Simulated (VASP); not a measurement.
# AlP in VASP: single point with PBE+D3(BJ)

Aim: the single point of AlP with PBE+D3(BJ).

All numbers are computed with VASP 6.6.1; they aren't measurements. Logs are shortened: lines on timing, memory, paths and dates and some standing lists are left out, and cuts for length are marked.

## (1) The cell of the first run

The cell holds a slab with vacuum, 4 atoms: a = 3.927 Å, b = 3.927 Å, c = 17.504 Å, α = 90.00°, β = 90.00°, γ = 120.00°.

## (2) Single point, PBE+D3(BJ) (layers slid over each other, then relaxed in part)

Contents of INCAR:

```
SYSTEM = AlP
PREC = Accurate
ENCUT = 400
EDIFF = 1E-6
ISMEAR = 0
SIGMA = 0.05
LREAL = .FALSE.
LASPH = .TRUE.
NELM = 120
ALGO = Normal
ISIF = 2
LWAVE = .FALSE.
LCHARG = .FALSE.
LDIPOL = .TRUE.
IDIPOL = 3
DIPOL = 0.5 0.5 0.315
GGA = PE
IVDW = 12
NBANDS = 16
GGA_COMPAT = .FALSE.
NELMDL = -8
```

Contents of KPOINTS:

```
regular mesh
0
G
  9 9 1
  0 0 0
```

Contents of POSCAR:

```
AlP
1.0
    3.9268567194      0.0000000000      0.0000000000
   -1.9634283597      3.4007576761      0.0000000000
    0.0000000000      0.0000000000     17.5035401917
Al P
2 2
Direct
    0.3333333333      0.6666666667      0.2570908485
    0.5000000000      1.3333333333      0.3723768476
    0.6666666667      0.3333333333      0.2232639791
    0.1666666667      1.6666666667      0.4062062823
```

Potentials or basis: VASP PAW PBE potentials, release 64 (Al, P).

On the command line:

```bash
$ cat potpaw_PBE.64/Al/POTCAR potpaw_PBE.64/P/POTCAR > POTCAR
$ mpirun -np 1 vasp_std > vasp.out
```

OUTCAR:

```text
SYSTEM = AlP
   PREC = Accurate
   ENCUT = 400
   EDIFF = 1E-6
   ISMEAR = 0
   LREAL = .FALSE.
   LASPH = .TRUE.
   NELM = 120
   ISIF = 2
   GGA = PE
   IVDW = 12
   NELMDL = -8
 IVDW          = 12

 ion  position               nearest neighbor table
   1  0.333  0.667  0.257-   3 2.34   3 2.34   3 2.34   2 2.66   4 2.69   2 3.10
   2  0.500  0.333  0.372-   4 2.34   4 2.34   4 2.34   1 2.66   3 2.69   1 3.10
   3  0.667  0.333  0.223-   1 2.34   1 2.34   1 2.34   2 2.69
   4  0.167  0.667  0.406-   2 2.34   2 2.34   2 2.34   1 2.69

  LATTYP: Found a hexagonal cell.
 ALAT       =     3.9268567194
 C/A-ratio  =     4.4573921185

  Lattice vectors:

 A1 = (   3.9268567194,   0.0000000000,   0.0000000000)
 A2 = (  -1.9634283597,   3.4007576761,   0.0000000000)
 A3 = (   0.0000000000,   0.0000000000,  17.5035401917)

Analysis of symmetry for initial positions (statically):
=====================================================================
 Subroutine PRICEL returns:
 Original cell was already a primitive cell.

 Routine SETGRP: Setting up the symmetry group for a
 hexagonal supercell.

 Subroutine GETGRP returns: Found  2 space group operations
 (whereof  1 operations were pure point group operations)
 out of a pool of 24 trial point group operations.

The static configuration has the point symmetry C_1 .
 The point group associated with its full space group is S_2 .

Analysis of symmetry for dynamics (positions and initial velocities):
=====================================================================
 Subroutine PRICEL returns:
 Original cell was already a primitive cell.

 Routine SETGRP: Setting up the symmetry group for a
 hexagonal supercell.

 Subroutine GETGRP returns: Found  2 space group operations
 (whereof  1 operations were pure point group operations)
 out of a pool of 24 trial point group operations.

The dynamic configuration has the point symmetry C_1 .
 The point group associated with its full space group is S_2 .

 Subroutine INISYM returns: Found  2 space group operations
 (whereof  1 operations are pure point group operations),
 and found     1 'primitive' translations

----------------------------------------------------------------------------------------

                                     Primitive cell

  volume of cell :     233.7473

  direct lattice vectors                    reciprocal lattice vectors
     3.926856719  0.000000000  0.000000000     0.254656605  0.147026059  0.000000000
    -1.963428360  3.400757676  0.000000000     0.000000000  0.294052119  0.000000000
     0.000000000  0.000000000 17.503540192     0.000000000  0.000000000  0.057131300

  length of vectors
     3.926856719  3.926856719 17.503540192     0.294052119  0.294052119  0.057131300

  position of ions in fractional coordinates (direct lattice)
     0.333333333  0.666666667  0.257090848
     0.500000000  0.333333333  0.372376848
     0.666666667  0.333333333  0.223263979
     0.166666667  0.666666667  0.406206282

  ion indices of the primitive-cell ions
   primitive index   ion index
                 1           1
                 2           2
                 3           3
                 4           4

----------------------------------------------------------------------------------------

 KPOINTS: regular mesh

Automatic generation of k-mesh.
 Grid dimensions read from file:
 generate k-points for:    9    9    1

 Generating k-lattice:

  Cartesian coordinates                     Fractional coordinates (reciprocal lattice)
     0.028295178  0.016336229  0.000000000     0.111111111 -0.000000000  0.000000000
     0.000000000  0.032672458  0.000000000     0.000000000  0.111111111  0.000000000
     0.000000000  0.000000000  0.057131300     0.000000000  0.000000000  1.000000000

  Length of vectors
     0.032672458  0.032672458  0.057131300

  Shift w.r.t. Gamma in fractional coordinates (k-lattice)
     0.000000000  0.000000000  0.000000000

 Subroutine IBZKPT returns following result:
 ===========================================

 Found     41 irreducible k-points:

 Following reciprocal coordinates:
            Coordinates               Weight
  0.000000  0.000000  0.000000      1.000000
  0.111111  0.000000  0.000000      2.000000
  0.000000  0.111111  0.000000      2.000000
 -0.111111  0.111111  0.000000      2.000000
  0.222222  0.000000  0.000000      2.000000
  0.000000  0.222222  0.000000      2.000000
[... 16 lines left out ...]
  0.333333  0.111111  0.000000      2.000000
 -0.111111  0.444444  0.000000      2.000000
 [... further k-points ...]
   k-points           NKPTS =     41   k-points in BZ     NKDIM =     41   number of bands    NBANDS=     16
   number of dos      NEDOS =    301   number of ions     NIONS =      4
   total plane-waves  NPLWV =  94080
   dimension x,y,z NGX =    28 NGY =   28 NGZ =  120
   dimension x,y,z NGXF=    56 NGYF=   56 NGZF=  240
   ions per type =               2   2
   NGX,Y,Z   is equivalent  to a cutoff of  11.85, 11.85, 11.40 a.u.
   NGXF,Y,Z  is equivalent  to a cutoff of  23.71, 23.71, 22.79 a.u.
 SYSTEM =  AlP
   PREC   = accura    normal or accurate (medium, high low for compatibility)
   ISTART =      0    job   : 0-new  1-cont  2-samecut
   ICHARG =      2    charge: 1-file 2-atom 10-const
   ISPIN  =      1    spin polarized calculation?
   LNONCOLLINEAR =      F non collinear calculations
   LSORBIT =      F    spin-orbit coupling
   LASPH  =      T    aspherical Exc in radial PAW
   ENCUT  =  400.0 eV  29.40 Ry    5.42 a.u.   6.40  6.40 28.54*2*pi/ulx,y,z
   NELM   =    120;   NELMIN=  2; NELMDL= -8     # of ELM steps
   EDIFF  = 0.1E-05   stopping-criterion for ELM
   LREAL  =      F    real-space projection
   EDIFFG = 0.1E-04   stopping-criterion for IOM
   NSW    =      0    number of steps for IOM
   IBRION =     -1    ionic relax: 0-MD 1-quasi-New 2-CG
   NFREE  =      0    steps in history (QN), initial steepest desc. (CG)
   ISIF   =      2    stress and relaxation
   ISYM   =      2    0-nonsym 1-usesym 2-fastsym
   POTIM  = 0.5000    time-step for ionic-motion
   TEBEG  =    0.0;   TEEND  =   0.0 temperature during run
   PSTRESS=    0.0 pullay stress
   NELECT =      16.0000    total number of electrons
   NUPDOWN=      -1.0000    fix difference up-down
   EMIN   =  10.00;   EMAX   =-10.00  energy-range for DOS
   EFERMI =   0.00;   METHOD = LEGACY
   ISMEAR =     0;   SIGMA  =   0.05  broadening in eV -4-tet -1-fermi 0-gaus
   EFERMI_NEDOS =   21; number of points for ismear=-14 and -15
   IALGO  =     38    algorithm
   IMIX   =      4    mixing-type and parameters
     AMIX     =   0.40;   BMIX     =  1.00
     AMIX_MAG =   1.60;   BMIX_MAG =  1.00
  volume/ion in A,a.u.               =      58.44       394.35
  Fermi-wavevector in a.u.,A,eV,Ry     =   0.669678  1.265508  6.101784  0.448468
  Thomas-Fermi vector in A             =   1.744966
   LORBIT       =      0    0 simple, 1 ext, 2 COOP (PROOUT), +10 PAW based schemes
   GGA     = PE    functional components
   LHFCALC =     F    Hartree Fock is set to
   AEXX    =    0.0000 exact exchange contribution
   IVDW    =    12    specifies the selected vdW correction
   LEPSILON=     F    determine dielectric tensor
   LRPA    =     F    only Hartree local field effects (RPA)
 non-spin polarized calculation
 Gauss-broadening in eV      SIGMA  =   0.05
  energy-cutoff  :      400.00
  volume of cell :      233.75
 maximum number of plane-waves:      4285
 NGX is ok and might be reduce to    28
   NGX = 13   NGY = 13   NGZ = 57

 dipolmoment           0.000000      0.000000      0.000314 electrons x Angstroem

 number of electron      16.0000001 magnetization

 dipolmoment           0.000000      0.000000     -0.000248 electrons x Angstroem

 Free energy of the ion-electron system (eV)
  ---------------------------------------------------
  ext. energy  EPLUGINS =         0.00000000
  ---------------------------------------------------
  free energy    TOTEN  =       -19.50571640 eV

  energy without entropy =      -19.50571640  energy(sigma->0) =      -19.50571640

 E-fermi :  -1.8420     XC(G=0):  -3.8539

 val. band max:       -2.0751451206   @ k =  -0.1111   0.3333   0.0000
 cond. band min:      -0.7809805043   @ k =   0.4444   0.0000   0.0000
 fundamental gap:      1.2941646162
 Fermi energy:        -1.8420107515

 k-point     1 :       0.0000    0.0000    0.0000
  band No.  band energies     occupation
      1     -13.6004      2.00000
      2     -12.1930      2.00000
      3      -6.1319      2.00000
      4      -3.3054      2.00000
      5      -3.2440      2.00000
      6      -3.0924      2.00000
[... 8 lines left out ...]
     15       3.2562      0.00000
     16       3.3143      0.00000

 k-point     2 :       0.1111    0.0000    0.0000
  band No.  band energies     occupation
      1     -13.4805      2.00000
      2     -12.1018      2.00000
      3      -6.0777      2.00000
      4      -4.2409      2.00000
      5      -3.5385      2.00000
      6      -3.2619      2.00000
[... 8 lines left out ...]
     15       3.1438      0.00000
     16       3.5059      0.00000

 k-point     3 :       0.0000    0.1111    0.0000
  band No.  band energies     occupation
      1     -13.4822      2.00000
      2     -12.0993      2.00000
      3      -6.0520      2.00000
      4      -4.2708      2.00000
      5      -3.4836      2.00000
      6      -3.2488      2.00000
[... 8 lines left out ...]
     15       3.3486      0.00000
     16       3.4928      0.00000
[... 362 lines left out ...]
 k-point    23 :       0.3333    0.1111    0.0000
  band No.  band energies     occupation
      1     -12.2376      2.00000
      2     -11.4898      2.00000
      3      -7.3276      2.00000
      4      -6.6913      2.00000
      5      -5.0552      2.00000
      6      -4.1130      2.00000
[... 8 lines left out ...]
     15       4.8169      0.00000
     16       5.6231      0.00000

 k-point    24 :      -0.1111    0.4444    0.0000
  band No.  band energies     occupation
      1     -12.3003      2.00000
      2     -11.3807      2.00000
      3      -7.3284      2.00000
      4      -6.7979      2.00000
      5      -4.7944      2.00000
      6      -4.3910      2.00000
[... 8 lines left out ...]
     15       4.7956      0.00000
     16       5.4105      0.00000

 [... further k-points ...]

------------------------ aborting loop because EDIFF is reached ----------------------------------------

 vacuum level on the upper side and lower side of the slab       (xc-potential included)        -0.111        -0.108

 Edisp (eV)   -0.85930

 E8    (eV) :    -0.3754

  FORCE on cell =-STRESS in cart. coord.  units (eV):
  Direction    XX          YY          ZZ          XY          YZ          ZX
  --------------------------------------------------------------------------------------
  -------------------------------------------------------------------------------------
  Total      -1.18125    -0.49029    -0.03855     0.44766    -0.17136     3.12212
  in kB      -8.09663    -3.36061    -0.26425     3.06841    -1.17454    21.40000
  external pressure =       -3.91 kB  Pullay stress =        0.00 kB

 VOLUME and BASIS-vectors are now :
 -----------------------------------------------------------------------------
  energy-cutoff  :      400.00
  volume of cell :      233.75
      direct lattice vectors                 reciprocal lattice vectors
     3.926856719  0.000000000  0.000000000     0.254656605  0.147026059  0.000000000
    -1.963428360  3.400757676  0.000000000     0.000000000  0.294052119  0.000000000
     0.000000000  0.000000000 17.503540192     0.000000000  0.000000000  0.057131300

 POSITION                                       TOTAL-FORCE (eV/Angst)
 -----------------------------------------------------------------------------------
     -0.00000      2.26717      4.50000        -0.777882      0.307951      0.008158
      1.30895      1.13359      6.51791         0.777882     -0.307951     -0.008158
      1.96343      1.13359      3.90791        -0.484755     -0.140526      0.000624
     -0.65448      2.26717      7.11005         0.484755      0.140526     -0.000624
 -----------------------------------------------------------------------------------
    total drift:                                0.000128      0.000027     -0.020432

  FREE ENERGIE OF THE ION-ELECTRON SYSTEM (eV)
  ---------------------------------------------------
  free  energy   TOTEN  =       -20.3650209120 eV

  energy  without entropy=      -20.3650209120  energy(sigma->0) =      -20.36502091

 vacuum level on the upper side and lower side of the slab         3.521         3.525
```

Wall time 2.9 min (1 thread of Intel Xeon 8481C, shared host); peak memory 0.34 GiB.

What came out:

```yaml
Free_energy: -20.3650 eV
Largest_force: 0.837 eV/Å
Band_gap_on_the_k_mesh: 1.29 eV (least direct gap 1.94 eV)
Dispersion_energy_per_atom: -0.215 eV
```

Forces on the atoms (eV/Å):
```
Al  -0.778  0.308  0.008
Al   0.778 -0.308 -0.008
P   -0.485 -0.141  0.001
P    0.485  0.141 -0.001
```

Caveat: the cell differs from its parent crystal (layers slid over each other, then relaxed in part).
